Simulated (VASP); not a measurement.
# Nb5Si3 (P1) in VASP: single point with PBE

Aim: the single point of Nb5Si3 with PBE.

Everything below comes from runs of VASP 6.6.1. Logs are shortened: lines on timing, memory, paths and dates and some standing lists are left out, and cuts for length are marked.

## Step 1: The cell of the first run

The typed cell holds 16 atoms: a = 5.072 Å, b = 7.531 Å, c = 7.461 Å, α = 93.63°, β = 109.43°, γ = 72.82°.

## Step 2: Single point, PBE

File INCAR:

```
PREC = Accurate
ENCUT = 520
EDIFF = 1E-7
ISMEAR = -1
SIGMA = 0.1
LREAL = Auto
LASPH = True
NELM = 100
ALGO = Normal
ISIF = 2
LWAVE = False
LCHARG = False
GGA = PE
NBANDS = 91
```

File KPOINTS:

```
Automatic mesh
0
Gamma
  4 3 3
```

File POSCAR:

```
Nb5Si3
1.0
   -0.0638920000      0.0930270000      5.0710330000
    5.1555460000     -4.9468770000      2.3805460000
    5.1036580000      4.8310980000     -2.5067430000
Si Nb
6 10
Direct
    0.6732450000      0.5052460000      0.8368920000
    0.1563220000      0.1316580000      0.5003570000
    0.3144190000      0.5033900000      0.1745530000
    0.8389480000      0.8443250000      0.5302210000
    0.2229810000      0.0106180000      0.0003600000
    0.7341760000      0.0029350000      0.0065840000
    0.1970520000      0.8485980000      0.2934460000
    0.0284010000      0.7141150000      0.8539190000
    0.8017830000      0.1482560000      0.7224180000
    0.9127480000      0.2916700000      0.1454380000
    0.2585950000      0.2748730000      0.8620420000
    0.4049100000      0.8743000000      0.7110500000
    0.7204390000      0.7041860000      0.1471330000
    0.5753390000      0.1466380000      0.3077400000
    0.7602060000      0.4876460000      0.5009200000
    0.2615260000      0.4770100000      0.5036240000
```

Potentials or basis: VASP PAW PBE potentials, release 64 (Si, Nb_sv).

Run with:

```
$ cat potpaw_PBE.64/Si/POTCAR potpaw_PBE.64/Nb_sv/POTCAR > POTCAR
$ mpirun -np 1 vasp_std > vasp.out
```

OUTCAR:

```text
PREC = Accurate
   ENCUT = 520
   EDIFF = 1E-7
   ISMEAR = -1
   LREAL = Auto
   LASPH = True
   NELM = 100
   ISIF = 2
   GGA = PE

 ion  position               nearest neighbor table
   1  0.673  0.505  0.837-  10 2.61  13 2.66  15 2.67   8 2.69  16 2.71   9 2.73  12 2.78  11 2.91

   2  0.156  0.132  0.500-  12 2.33   7 2.55  10 2.71  11 2.78  14 2.79   9 2.80  16 2.80  15 2.84
                            14 2.96   4 3.11
   3  0.314  0.503  0.175-  16 2.58   7 2.65   8 2.68  15 2.70  14 2.71  11 2.80  10 2.88  13 2.89
                            13 2.95  10 3.06
   4  0.839  0.844  0.530-   8 2.43   9 2.62  14 2.63  12 2.81  15 2.82  12 2.89  13 2.91   7 2.93
                            16 3.00   2 3.11
   5  0.223  0.011  0.000-  11 2.38   9 2.44   6 2.51   6 2.56   7 2.63  10 2.65  12 2.66   8 2.73
                            14 2.75  13 2.82
   6  0.734  0.003  0.007-   5 2.51   5 2.56  13 2.57   7 2.61  11 2.61   9 2.61  12 2.61  10 2.62
                             8 2.68  14 2.69
   7  0.197  0.849  0.293-   2 2.55   6 2.61   5 2.63   3 2.65  13 2.80   4 2.93  12 2.95
   8  0.028  0.714  0.854-   4 2.43   6 2.68   3 2.68   1 2.69   5 2.73  12 2.87  12 3.02
   9  0.802  0.148  0.722-   5 2.44   6 2.61   4 2.62  11 2.63   1 2.73   2 2.80  14 2.92
  10  0.913  0.292  0.145-   1 2.61   6 2.62   5 2.65   2 2.71  14 2.87   3 2.88  13 2.97  14 3.04
                             3 3.06
[... 5 lines left out ...]
  14  0.575  0.147  0.308-   4 2.63   6 2.69   3 2.71   5 2.75   2 2.79  10 2.87   9 2.92   2 2.96
                            10 3.04
  15  0.760  0.488  0.501-  16 2.51  16 2.56   1 2.67   3 2.70   4 2.82   2 2.84
  16  0.262  0.477  0.504-  15 2.51  15 2.56   3 2.58   1 2.71   2 2.80   4 3.00

  LATTYP: Found a triclinic cell.
 ALAT       =     7.4612729031
 B/A-ratio  =     1.3751853744
 C/A-ratio  =     0.6798154539
 COS(alpha) =     0.0250975780
 COS(beta)  =     0.3326250266
 COS(gamma) =     0.6807504177

  Lattice vectors:

 A1 = (   5.1036580000,   4.8310980000,  -2.5067430000)
 A2 = (  10.2592040000,  -0.1157790000,  -0.1261970000)
 A3 = (   0.0638920000,  -0.0930270000,  -5.0710330000)

Analysis of symmetry for initial positions (statically):
=====================================================================
 Subroutine PRICEL returns:
 Original cell was already a primitive cell.

 Routine SETGRP: Setting up the symmetry group for a
 triclinic supercell.

 Subroutine GETGRP returns: Found  1 space group operations
 (whereof  1 operations were pure point group operations)
 out of a pool of  2 trial point group operations.
[... 142 lines left out ...]
   NFREE  =      0    steps in history (QN), initial steepest desc. (CG)
   ISIF   =      2    stress and relaxation
   ISYM   =      2    0-nonsym 1-usesym 2-fastsym
   POTIM  = 0.5000    time-step for ionic-motion
   TEBEG  =    0.0;   TEEND  =   0.0 temperature during run
   PSTRESS=    0.0 pullay stress
   NELECT =     154.0000    total number of electrons
   NUPDOWN=      -1.0000    fix difference up-down
   EMIN   =  10.00;   EMAX   =-10.00  energy-range for DOS
   EFERMI =   0.00;   METHOD = LEGACY
   ISMEAR =    -1;   SIGMA  =   0.10  broadening in eV -4-tet -1-fermi 0-gaus
   EFERMI_NEDOS =   21; number of points for ismear=-14 and -15
   IALGO  =     38    algorithm
   IMIX   =      4    mixing-type and parameters
     AMIX     =   0.40;   BMIX     =  1.00
     AMIX_MAG =   1.60;   BMIX_MAG =  1.00
  volume/ion in A,a.u.               =      16.04       108.23
  Fermi-wavevector in a.u.,A,eV,Ry     =   1.380887  2.609499 25.944267  1.906850
  Thomas-Fermi vector in A             =   2.505723
   LORBIT       =      0    0 simple, 1 ext, 2 COOP (PROOUT), +10 PAW based schemes
   GGA     = PE    functional components
   LHFCALC =     F    Hartree Fock is set to
   AEXX    =    0.0000 exact exchange contribution
   IVDW    =     0    specifies the selected vdW correction
   LEPSILON=     F    determine dielectric tensor
   LRPA    =     F    only Hartree local field effects (RPA)
 non-spin polarized calculation
  energy-cutoff  :      520.00
  volume of cell :      256.61
 maximum number of plane-waves:      6927
 NGX is ok and might be reduce to    40
   NGX = 19   NGY = 27   NGZ = 27

 number of electron     153.9999999 magnetization

 Free energy of the ion-electron system (eV)
  ---------------------------------------------------
  ext. energy  EPLUGINS =         0.00000000
  ---------------------------------------------------
  free energy    TOTEN  =      -142.80383155 eV

  energy without entropy =     -142.50451267  energy(sigma->0) =     -142.65417211

 E-fermi :  11.4470     XC(G=0): -12.2343

 val. band max:       11.4421332589   @ k =   0.5000   0.0000  -0.0000
 cond. band min:      11.4808143640   @ k =   0.5000   0.3333   0.3333
 fundamental gap:      0.0386811052
 Fermi energy:        11.4470181541

 k-point     1 :       0.0000    0.0000    0.0000
  band No.  band energies     occupation
      1     -43.3479      2.00000
      2     -43.2960      2.00000
      3     -43.2757      2.00000
      4     -43.2473      2.00000
      5     -43.2275      2.00000
      6     -43.1904      2.00000
[... 1737 lines left out ...]
     88      13.4054      0.00000
     89      13.5569      0.00000
 [bands above 89 left out]

------------------------ aborting loop because EDIFF is reached ----------------------------------------

  FORCE on cell =-STRESS in cart. coord.  units (eV):
  Direction    XX          YY          ZZ          XY          YZ          ZX
  --------------------------------------------------------------------------------------
  -------------------------------------------------------------------------------------
  Total       -2.5301509     19.6001631      6.2294078      5.0290440     -4.9553360      4.5762684
  in kB      -15.7974337    122.3770008     38.8943829     31.3997042    -30.9394957     28.5727216
  external PRESSURE =      48.4913167 kB  Pullay stress =       0.0000000 kB

 VOLUME and BASIS-vectors are now :
 -----------------------------------------------------------------------------
  energy-cutoff  :      520.00
  volume of cell :      256.61
      direct lattice vectors                 reciprocal lattice vectors
    -0.063892000  0.093027000  5.071033000     0.003506897  0.097709759  0.195450201
     5.155546000 -4.946877000  2.380546000     0.096379835 -0.100233201  0.003053085
     5.103658000  4.831098000 -2.506743000     0.098622084  0.102475470 -0.000637311

 POSITION                                       TOTAL-FORCE (eV/Angst)
 -----------------------------------------------------------------------------------
      6.83301      1.60635      2.51894        -0.300250     -0.279513     -0.779176
      3.22243      1.78052     -0.14813         1.873473     -3.558219      0.348512
      3.46602     -1.61768      2.35521        -0.736068     -0.202963      0.425824
      7.00542     -1.53718      4.93516        -2.318699     -0.982292      0.019697
      0.04233     -0.03004      1.15512        -0.334772      3.462679      0.103979
      0.00183      0.08559      3.71351         0.118746      0.024764     -0.021306
[... 8 lines left out ...]
      5.02203      0.07839      3.76022         0.441251     -0.056997     -0.150846
      5.01286      0.09768      1.19930         0.862903     -0.424406     -0.620471
 -----------------------------------------------------------------------------------
    total drift:                                0.004876      0.001179      0.003310

  FREE ENERGIE OF THE ION-ELECTRON SYSTEM (eV)
  ---------------------------------------------------
  free  energy   TOTEN  =      -142.8038315467 eV

  energy  without entropy=     -142.5045126671  energy(sigma->0) =     -142.65417211
```

OSZICAR:

```text
N       E                     dE             d eps       ncg     rms          rms(c)
DAV:   1     0.192361972394E+04    0.19236E+04   -0.81614E+04  3458   0.173E+03
DAV:   2     0.298251346308E+02   -0.18938E+04   -0.18578E+04  4091   0.713E+02
DAV:   3    -0.136947284519E+03   -0.16677E+03   -0.16272E+03  5948   0.152E+02
[... 11 lines left out ...]
DAV:  15    -0.142803826422E+03   -0.63838E-05   -0.93667E-05  5548   0.541E-02    0.186E-02
DAV:  16    -0.142803829055E+03   -0.26335E-05   -0.23691E-05  5644   0.284E-02    0.101E-02
DAV:  17    -0.142803831337E+03   -0.22820E-05   -0.55390E-06  5916   0.135E-02    0.419E-03
DAV:  18    -0.142803831494E+03   -0.15706E-06   -0.14910E-06  5020   0.669E-03    0.230E-03
DAV:  19    -0.142803831547E+03   -0.52263E-07   -0.21383E-07  2372   0.338E-03
   1 F= -.14280383E+03 E0= -.14265417E+03  d E =-.299319E+00
```

Wall time 31 min (1 thread of AMD EPYC 7R43 (Zen 3), shared host); peak memory 0.45 GiB.

Results:

* Free energy: -142.8038 eV
* Pressure: 4.8 GPa
* Largest force: 4.093 eV/Å
* Band gap on the k mesh: zero (band 77 reaches 11.58 eV, above the bottom of band 78 at 11.33 eV)

Forces in eV/Å, atoms in the order of the input:
```
Si  -0.300 -0.280 -0.779
Si   1.873 -3.558  0.349
Si  -0.736 -0.203  0.426
Si  -2.319 -0.982  0.020
Si  -0.335  3.463  0.104
Si   0.119  0.025 -0.021
Nb   0.122  0.243  0.718
Nb   0.710  1.967  1.337
Nb  -0.912 -1.244 -2.349
Nb   0.554  0.204  0.277
Nb   1.924 -2.476  2.631
Nb  -1.326  3.132  0.227
Nb   0.257  0.377 -1.327
Nb  -0.937 -0.186 -0.840
Nb   0.441 -0.057 -0.151
Nb   0.863 -0.424 -0.620
```

Caveat: forces of over 1 eV/Å act on the atoms, so gaps and moduli don't describe the material at rest.
